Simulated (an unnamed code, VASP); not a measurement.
## CsC2 in VASP and in the unnamed code

The input INCAR:

```
ALGO = Normal
EDIFF = 1E-7
EDIFFG = -0.01
ENCUT = 600
GGA = PE
IBRION = 2
ISIF = 3
ISMEAR = 0
LASPH = T
LCHARG = F
LREAL = F
LWAVE = F
NELM = 60
NSW = 100
PREC = Accurate
SIGMA = 0.1
```

KPOINTS

```
k-points
0
Gamma
  18 18 18
```

POSCAR

```
CsC2
1.0
   -3.1926572575      3.1926572575      1.4066157533
    3.1926572575     -3.1926572575      1.4066157533
    3.1926572575      3.1926572575     -1.4066157533
Cs C
1 2
Direct
    0.0000000000      0.0000000000      0.0000000000
    0.7500000000      0.2500000000      0.5000000000
    0.2500000000      0.7500000000      0.5000000000
```

Input for the unnamed code:

```yaml
crystal:
  lattice:
    - [-3.1926572575, 3.1926572575, 1.4066157533]
    - [3.1926572575, -3.1926572575, 1.4066157533]
    - [3.1926572575, 3.1926572575, -1.4066157533]
  atoms:
    - { symbol: Cs, position: [0.0, 0.0, 0.0] }
    - { symbol: C, position: [0.75, 0.25, 0.5] }
    - { symbol: C, position: [0.25, 0.75, 0.5] }
basis:
  ecutwfc: 420
kpoints:
  mp_grid: { grid: [18, 18, 18] }
hamiltonian:
  xc: pbe
scf:
  occupations: { method: gaussian, width: 0.1 }
output:
  forces: true
  stress: true
  eigenvalues: true
relax:
  adjacent_minimum: "off"
  f_tol: 0.01
  max_steps: 80
  cell: { stress_tol: 0.05 }
```

Alike in both runs: task relaxation of cell and atoms; functional PBE; k mesh 18 × 18 × 18; occupations gaussian, width 0.1 eV; no spin polarisation.

|  | VASP | unnamed code |
| --- | --- | --- |
| version | VASP 6.6.1 | unnamed code |
| potentials or method | VASP PAW PBE potentials, release 64 (Cs_sv, C) | scalar-relativistic, plane waves, PAW |
| plane-wave cutoff (eV) | 600 | 420 |
| valence electrons in the cell | 17 | 17 |

VASP gave:

| Item | Value |
| --- | --- |
| gap on the k mesh at the Fermi level, each at its own relaxed structure (eV) | none |
| relaxed volume (Å³/atom) | 19.38 |
| relaxed length of the cell vector where the two differ most in proportion (Å) | 4.758 |

Q: Which values does the unnamed code return?

A: gap on the k mesh at the Fermi level, each at its own relaxed structure (eV): none; relaxed volume (Å³/atom): 19.30; relaxed length of the cell vector where the two differ most in proportion (Å): 4.750.

A gap of «none» marks a metal or a gap that the smearing closes.

Neither program's run includes spin-orbit coupling.

Time and hardware:

- unnamed code: 111 s of wall time on 1 thread of an Arm Neoverse V2, started by `dft run input.yaml --threads 1 --pin off --max-ram 2560MiB --backend cpu --events-out ev --progress --plain --runs-dir out`.

Each run was timed once on a shared host, so it is rough. The unnamed code's time covers its whole relaxation, of 5 steps. The unnamed code was a development build.
